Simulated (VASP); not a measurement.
Crystal: MgSe.

```xyz
2
Lattice="0.0000 2.7337 2.7337 2.7337 0.0000 2.7337 2.7337 2.7337 0.0000" Properties=species:S:1:pos:R:3 pbc="T T T"
Mg    0.0000    0.0000    0.0000
Se    2.7337    2.7337    2.7337
```

Base run:

| Property | Result |
| --- | --- |
| Program | VASP 6.6.1 |
| Functional | PBEsol |
| Potentials or basis | VASP PAW PBE potentials, release 64 (Mg, Se) |
| Cutoff | 600 eV |
| k mesh | 10 × 10 × 10 |
| Occupations | fermi-dirac, width 0.01 eV |
| Spin | no spin polarisation |

Its results: band gap on the k mesh 1.75 eV (least direct gap 2.44 eV); pressure -0.7 GPa.

Q: The run is repeated on the same cell with these changes: functional from PBEsol to r2SCAN; cutoff from 600 eV to 660 eV. What comes out?

A: Band gap on the k mesh 2.45 eV (least direct gap 3.43 eV); pressure -0.1 GPa.

Caveats: the PAW data sets were made with another functional, which shifts forces and pressure a little.

A k mesh can miss the band edges.

Wall time of the runs with 2 atoms in the input: PBEsol single point, 18 s; r2SCAN single point, 71 s. They ran on one MPI rank of Intel Xeon 8259CL. Launch command: `mpirun -np 1 vasp_std > vasp.out`. This isn't a like-for-like benchmark. The hosts were shared, so the times are rough.
